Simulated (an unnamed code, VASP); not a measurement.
## One calculation of Cu, two programs

File INCAR:

```
PREC     = Accurate       # precision mode
ENCUT    = 520            # plane-wave cutoff, eV
EDIFF    = 1E-6           # SCF threshold, eV
ISMEAR   = -1             # smearing method
SIGMA    = 0.01           # smearing width, eV
LREAL    = F              # projectors in reciprocal space
LASPH    = T              # aspherical terms in the spheres
NELM     = 200            # most SCF steps
ALGO     = Normal         # electronic algorithm
ISIF     = 2              # what is computed and relaxed
LWAVE    = F              # write WAVECAR
LCHARG   = T              # write CHGCAR
ISPIN    = 2              # spin polarisation
MAGMOM   = 1              # initial moments
LORBIT   = 11             # projections on sites
LMAXMIX  = 4              # l up to which the mixer works
GGA      = PE             # functional
LELF     = T              # ELF
LVHAR    = T            
ISYM     = 0            
NBANDS   = 16             # bands
GGA_COMPAT= F
```

File KPOINTS:

```
regular mesh
0
Gamma
  1 1 1
```

File POSCAR:

```
Cu
1.0
   14.0000000000      0.0000000000      0.0000000000
    0.0000000000     14.4000000000      0.0000000000
    0.0000000000      0.0000000000     14.8000000000
Cu
1
Direct
    0.5000000000      0.5000000000      0.5000000000
```

Input for the unnamed code:

```yaml
crystal:
  lattice:
    - [14.0, 0.0, 0.0]
    - [0.0, 14.4, 0.0]
    - [0.0, 0.0, 14.8]
  atoms:
    - { symbol: Cu, position: [0.5, 0.5, 0.5], spin: 1.0 }
  symmetry: { detect: false, time_reversal: true }
hamiltonian:
  xc: pbe
  pseudopotentials:
    kind: paw
    paw:
      Cu: "pseudopotentials/Cu.paw"
basis:
  ecutwfc: 420
  fft_grid_basis: typed
kpoints:
  mp_grid: { grid: [1, 1, 1], shift: [0, 0, 0] }
magnetization:
  spin_polarized: true
scf:
  occupations: { method: fermi_dirac, width: 0.01 }
```

Alike in both runs: task single point; functional PBE; k mesh 1 × 1 × 1; occupations fermi-dirac, width 0.01 eV; collinear spin.

|  | VASP | unnamed code |
| --- | --- | --- |
| version | VASP 6.6.1 | unnamed code |
| potentials or method | VASP PAW PBE potentials, release 64 (Cu) | plane waves (420 eV) with PAW, scalar-relativistic |
| plane-wave cutoff (eV) | 520 | 420 |
| valence electrons in the cell | 11 | 19 |

|  | VASP | unnamed code | unnamed code less VASP |
| --- | --- | --- | --- |
| gap on the k mesh at the Fermi level (eV) | 0.83 | 0.83 | +0.002 |
| net moment per atom (μB) | 1.00 | 1.00 | 0.000 |
| size of the moment on the site where the two differ most (μB) | 0.31 | 1.00 | +0.691 |

Site moments also hang on the region over which each program counts them. VASP's potentials hold 11 valence electrons a cell and the unnamed code's 19, so a difference there can come from the potentials and not from the codes.

How long it took:

|  | unnamed code | VASP |
| --- | --- | --- |
| wall time | 12 s | not given |
| run on | 4 threads | 1 core |
| processor | Arm Neoverse V1 | virtual AMD Turin |
| launch command | `dft run input.yaml --threads 4 --pin off --max-ram 10240MiB --backend cpu --events-out ev --progress --plain --runs-dir out` | `mpirun -np 1 vasp_gam > vasp.out` |

Each run was timed once on a shared host, so it is rough. A run may also have computed things that aren't shown. The unnamed code was a development build. These times show the scale of the cost.
